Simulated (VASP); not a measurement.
# Nb (Im-3m) in VASP: a series of runs

Runs on Nb. Level: PBE. Tasks: single point.

Program: VASP 6.6.1. These are calculated values, not measurements. Logs are shortened: lines on timing, memory, paths and dates and some standing lists are left out, and cuts for length are marked.

### 1 The cell of the first run

Symmetry: Im-3m, No. 229, cubic system. The conventional cell has a = 3.292 Å, b = 3.292 Å, c = 3.292 Å, α = 90.00°, β = 90.00°, γ = 90.00°. Nb (site symmetry m-3m) has 14 Nb at 2.85 to 3.29 Å within 3.8 Å.

### 2 Single point, PBE

Contents of INCAR:

```
PREC = Accurate
ENCUT = 500
EDIFF = 1E-6
ISMEAR = 0
SIGMA = 0.1
LREAL = F
LASPH = T
NELM = 120
ALGO = Normal
ISIF = 2
LWAVE = F
LCHARG = F
GGA = PE
NBANDS = 12
GGA_COMPAT = F
```

Contents of KPOINTS:

```
regular mesh
0
Gamma
  17 17 17
```

Contents of POSCAR:

```
Nb
1.0
   -1.6461197712      1.6461197712      1.6461197712
    1.6461197712     -1.6461197712      1.6461197712
    1.6461197712      1.6461197712     -1.6461197712
Nb
1
Direct
    0.0000000000      0.0000000000      0.0000000000
```

Potentials or basis: VASP PAW PBE potentials, release 64 (Nb_sv).

Command:

```
$ cat potpaw_PBE.64/Nb_sv/POTCAR > POTCAR
$ mpirun -np 1 vasp_std > vasp.out
```

OUTCAR:

```text
PREC = Accurate
   ENCUT = 500
   EDIFF = 1E-6
   ISMEAR = 0
   LREAL = F
   LASPH = T
   NELM = 120
   ISIF = 2
   GGA = PE

 ion  position               nearest neighbor table
   1  0.000  0.000  0.000-

  LATTYP: Found a body centered cubic cell.
 ALAT       =     3.2922395424

  Lattice vectors:

 A1 = (  -1.6461197712,   1.6461197712,   1.6461197712)
 A2 = (   1.6461197712,  -1.6461197712,   1.6461197712)
 A3 = (   1.6461197712,   1.6461197712,  -1.6461197712)

Analysis of symmetry for initial positions (statically):
=====================================================================
 Subroutine PRICEL returns:
 Original cell was already a primitive cell.

 Routine SETGRP: Setting up the symmetry group for a
 body centered cubic supercell.

 Subroutine GETGRP returns: Found 48 space group operations
 (whereof 48 operations were pure point group operations)
 out of a pool of 48 trial point group operations.

The static configuration has the point symmetry O_h .

Analysis of symmetry for dynamics (positions and initial velocities):
=====================================================================
 Subroutine PRICEL returns:
 Original cell was already a primitive cell.

 Routine SETGRP: Setting up the symmetry group for a
 body centered cubic supercell.

 Subroutine GETGRP returns: Found 48 space group operations
 (whereof 48 operations were pure point group operations)
 out of a pool of 48 trial point group operations.

The dynamic configuration has the point symmetry O_h .

 Subroutine INISYM returns: Found 48 space group operations
 (whereof 48 operations are pure point group operations),
 and found     1 'primitive' translations

----------------------------------------------------------------------------------------

                                     Primitive cell

  volume of cell :      17.8420

  direct lattice vectors                    reciprocal lattice vectors
    -1.646119771  1.646119771  1.646119771     0.000000000  0.303744605  0.303744605
     1.646119771 -1.646119771  1.646119771     0.303744605  0.000000000  0.303744605
     1.646119771  1.646119771 -1.646119771     0.303744605  0.303744605  0.000000000

  length of vectors
     2.851163079  2.851163079  2.851163079     0.429559740  0.429559740  0.429559740

[... 83 lines left out ...]
   NFREE  =      0    steps in history (QN), initial steepest desc. (CG)
   ISIF   =      2    stress and relaxation
   ISYM   =      2    0-nonsym 1-usesym 2-fastsym
   POTIM  = 0.5000    time-step for ionic-motion
   TEBEG  =    0.0;   TEEND  =   0.0 temperature during run
   PSTRESS=    0.0 pullay stress
   NELECT =      13.0000    total number of electrons
   NUPDOWN=      -1.0000    fix difference up-down
   EMIN   =  10.00;   EMAX   =-10.00  energy-range for DOS
   EFERMI =   0.00;   METHOD = LEGACY
   ISMEAR =     0;   SIGMA  =   0.10  broadening in eV -4-tet -1-fermi 0-gaus
   EFERMI_NEDOS =   21; number of points for ismear=-14 and -15
   IALGO  =     38    algorithm
   IMIX   =      4    mixing-type and parameters
     AMIX     =   0.40;   BMIX     =  1.00
     AMIX_MAG =   1.60;   BMIX_MAG =  1.00
  volume/ion in A,a.u.               =      17.84       120.40
  Fermi-wavevector in a.u.,A,eV,Ry     =   1.473130  2.783813 29.526182  2.170113
  Thomas-Fermi vector in A             =   2.588061
   LORBIT       =      0    0 simple, 1 ext, 2 COOP (PROOUT), +10 PAW based schemes
   GGA     = PE    functional components
   LHFCALC =     F    Hartree Fock is set to
   AEXX    =    0.0000 exact exchange contribution
   IVDW    =     0    specifies the selected vdW correction
   LEPSILON=     F    determine dielectric tensor
   LRPA    =     F    only Hartree local field effects (RPA)
 non-spin polarized calculation
 Gauss-broadening in eV      SIGMA  =   0.10
  energy-cutoff  :      500.00
  volume of cell :       17.84
 maximum number of plane-waves:       468
 NGX is ok and might be reduce to    24

 number of electron      13.0000001 magnetization

 Free energy of the ion-electron system (eV)
  ---------------------------------------------------
  ext. energy  EPLUGINS =         0.00000000
  ---------------------------------------------------
  free energy    TOTEN  =       -10.21737336 eV

  energy without entropy =      -10.20999740  energy(sigma->0) =      -10.21368538

 E-fermi :  11.3060     XC(G=0): -12.5485

 val. band max:       11.2789655417   @ k =   0.2941   0.1765   0.1176
 cond. band min:      11.3129985661   @ k =  -0.3529   0.4706   0.1765
 fundamental gap:      0.0340330244
 Fermi energy:        11.3059933569

 k-point     1 :       0.0000    0.0000    0.0000
  band No.  band energies     occupation
      1     -43.0396      2.00000
      2     -18.3166      2.00000
      3     -18.3166      2.00000
      4     -18.3166      2.00000
      5       5.3500      2.00000
      6      11.6782      0.00000
      7      11.6782      0.00000
      8      11.6782      0.00000
      9      14.6192      0.00000
     10      14.6192      0.00000
     11      25.5584      0.00000
     12      25.5584      0.00000
[... 331 lines left out ...]
 k-point    24 :       0.1765    0.1765    0.0000
  band No.  band energies     occupation
      1     -42.8681      2.00000
      2     -19.2155      2.00000
      3     -18.6139      2.00000
      4     -18.4104      2.00000
      5       8.1032      2.00000
      6      10.3417      2.00000
      7      10.6425      2.00000
      8      13.7649      0.00000
      9      15.2065      0.00000
     10      15.5155      0.00000
     11      25.8063      0.00000
     12      26.9614      0.00000

 [... further k-points ...]

------------------------ aborting loop because EDIFF is reached ----------------------------------------

  FORCE on cell =-STRESS in cart. coord.  units (eV):
  Direction    XX          YY          ZZ          XY          YZ          ZX
  --------------------------------------------------------------------------------------
  -------------------------------------------------------------------------------------
  Total        0.2494962      0.2494962      0.2494962      0.0000000     -0.0000000     -0.0000000
  in kB       22.4042411     22.4042411     22.4042411      0.0000000     -0.0000000     -0.0000000
  external PRESSURE =      22.4042411 kB  Pullay stress =       0.0000000 kB

 VOLUME and BASIS-vectors are now :
 -----------------------------------------------------------------------------
  energy-cutoff  :      500.00
  volume of cell :       17.84
      direct lattice vectors                 reciprocal lattice vectors
    -1.646119771  1.646119771  1.646119771     0.000000000  0.303744605  0.303744605
     1.646119771 -1.646119771  1.646119771     0.303744605  0.000000000  0.303744605
     1.646119771  1.646119771 -1.646119771     0.303744605  0.303744605  0.000000000

 POSITION                                       TOTAL-FORCE (eV/Angst)
 -----------------------------------------------------------------------------------
      0.00000      0.00000      0.00000         0.000000     -0.000000     -0.000000
 -----------------------------------------------------------------------------------
    total drift:                                0.000000      0.000000      0.000000

  FREE ENERGIE OF THE ION-ELECTRON SYSTEM (eV)
  ---------------------------------------------------
  free  energy   TOTEN  =       -10.2173733619 eV

  energy  without entropy=      -10.2099974010  energy(sigma->0) =      -10.21368538
```

OSZICAR:

```text
N       E                     dE             d eps       ncg     rms          rms(c)
DAV:   1     0.113532839069E+03    0.11353E+03   -0.71756E+03  3984   0.106E+03
DAV:   2    -0.606020103551E+01   -0.11959E+03   -0.11522E+03  4336   0.383E+02
DAV:   3    -0.103724399121E+02   -0.43122E+01   -0.41123E+01  5660   0.636E+01
DAV:   4    -0.106173872258E+02   -0.24495E+00   -0.24344E+00  5580   0.137E+01
DAV:   5    -0.106280474056E+02   -0.10660E-01   -0.10656E-01  5636   0.228E+00    0.724E+00
DAV:   6    -0.102537948439E+02    0.37425E+00   -0.57545E-01  6376   0.964E+00    0.254E+00
DAV:   7    -0.102118650907E+02    0.41930E-01   -0.17673E-01  6548   0.530E+00    0.937E-01
DAV:   8    -0.102173215975E+02   -0.54565E-02   -0.12383E-02  4724   0.147E+00    0.372E-02
DAV:   9    -0.102173647048E+02   -0.43107E-04   -0.93064E-04  6092   0.265E-01    0.416E-02
DAV:  10    -0.102173808123E+02   -0.16108E-04   -0.29119E-05  4676   0.684E-02    0.170E-02
DAV:  11    -0.102173737684E+02    0.70439E-05   -0.58168E-06  5248   0.411E-02    0.307E-03
DAV:  12    -0.102173733619E+02    0.40657E-06   -0.24204E-07  2788   0.672E-03
   1 F= -.10217373E+02 E0= -.10213685E+02  d E =-.737596E-02
```

stdout:

```text
POSCAR found type information on POSCAR Nb
 POSCAR found :  1 types and       1 ions
 scaLAPACK will be used
 LDA part: xc-table for (Slater+PW92), standard interpolation
 POSCAR, INCAR and KPOINTS ok, starting setup
 FFT: planning ... GRIDC
 FFT: planning ... GRID_SOFT
 FFT: planning ... GRID
 WAVECAR not read
 entering main loop
```

Run time: 24 s. Hardware: 1 thread of Intel Xeon 8481C, shared host; peak memory 0.16 GiB.

What came out:

| Quantity | Value |
| --- | --- |
| Free energy | -10.2174 eV |
| Pressure | 2.2 GPa |
| Band gap on the k mesh | zero (an odd number of electrons rules out a gap without spin polarisation) |

### 3 Single point, PBE

This run uses another cell than the first one, of 18.39 Å³/atom.

Contents of INCAR:

```
SYSTEM = Nb
PREC = Accurate
ENCUT = 500
EDIFF = 1E-6
ISMEAR = 0
SIGMA = 0.1
LREAL = .False.
LASPH = .True.
NELM = 120
ALGO = Normal
ISIF = 2
LWAVE = .False.
LCHARG = .False.
GGA = PE
NBANDS = 12
GGA_COMPAT = .False.
```

Contents of KPOINTS:

```
regular mesh
0
Gamma
  17 17 17
  0 0 0
```

Contents of POSCAR:

```
Nb
1.0
   -1.6626647971      1.6626647971      1.6626647971
    1.6626647971     -1.6626647971      1.6626647971
    1.6626647971      1.6626647971     -1.6626647971
Nb
1
Direct
    0.0000000000      0.0000000000      0.0000000000
```

Potentials or basis: VASP PAW PBE potentials, release 64 (Nb_sv).

Command:

```
$ cat potpaw_PBE.64/Nb_sv/POTCAR > POTCAR
$ mpirun -np 1 vasp_std > vasp.out
```

OUTCAR:

```text
SYSTEM = Nb
   PREC = Accurate
   ENCUT = 500
   EDIFF = 1E-6
   ISMEAR = 0
   LREAL = .False.
   LASPH = .True.
   NELM = 120
   ISIF = 2
   GGA = PE

 ion  position               nearest neighbor table
   1  0.000  0.000  0.000-

  LATTYP: Found a body centered cubic cell.
 ALAT       =     3.3253295942

  Lattice vectors:

 A1 = (  -1.6626647971,   1.6626647971,   1.6626647971)
 A2 = (   1.6626647971,  -1.6626647971,   1.6626647971)
 A3 = (   1.6626647971,   1.6626647971,  -1.6626647971)
[... 539 lines left out ...]
     12      26.2510      0.00000

 [... further k-points ...]

------------------------ aborting loop because EDIFF is reached ----------------------------------------

  FORCE on cell =-STRESS in cart. coord.  units (eV):
  Direction    XX          YY          ZZ          XY          YZ          ZX
  --------------------------------------------------------------------------------------
  -------------------------------------------------------------------------------------
  Total       -0.3185197     -0.3185197     -0.3185197      0.0000000      0.0000000      0.0000000
  in kB      -27.7570183    -27.7570183    -27.7570183      0.0000000      0.0000000      0.0000000
  external PRESSURE =     -27.7570183 kB  Pullay stress =       0.0000000 kB

 VOLUME and BASIS-vectors are now :
 -----------------------------------------------------------------------------
  energy-cutoff  :      500.00
  volume of cell :       18.39
      direct lattice vectors                 reciprocal lattice vectors
    -1.662664797  1.662664797  1.662664797     0.000000000  0.300722070  0.300722070
     1.662664797 -1.662664797  1.662664797     0.300722070  0.000000000  0.300722070
     1.662664797  1.662664797 -1.662664797     0.300722070  0.300722070  0.000000000

 POSITION                                       TOTAL-FORCE (eV/Angst)
 -----------------------------------------------------------------------------------
      0.00000      0.00000      0.00000         0.000000     -0.000000      0.000000
 -----------------------------------------------------------------------------------
    total drift:                                0.000000      0.000000     -0.000000

  FREE ENERGIE OF THE ION-ELECTRON SYSTEM (eV)
  ---------------------------------------------------
  free  energy   TOTEN  =       -10.2168959152 eV

  energy  without entropy=      -10.2090327638  energy(sigma->0) =      -10.21296434
```

stdout:

```text
POSCAR found type information on POSCAR Nb
 POSCAR found :  1 types and       1 ions
 scaLAPACK will be used
 LDA part: xc-table for (Slater+PW92), standard interpolation
 POSCAR, INCAR and KPOINTS ok, starting setup
 FFT: planning ... GRIDC
 FFT: planning ... GRID_SOFT
 FFT: planning ... GRID
 WAVECAR not read
 entering main loop
```

Run time: 14 s. Hardware: 1 thread of Intel Xeon 8481C, shared host; peak memory 0.16 GiB.

What came out:

| Item | Value |
| --- | --- |
| Free energy | -10.2169 eV |
| Pressure | -2.8 GPa |
| Band gap on the k mesh | zero (an odd number of electrons rules out a gap without spin polarisation) |

The gap in the log of VASP goes by the Fermi energy; the results here count the filled bands.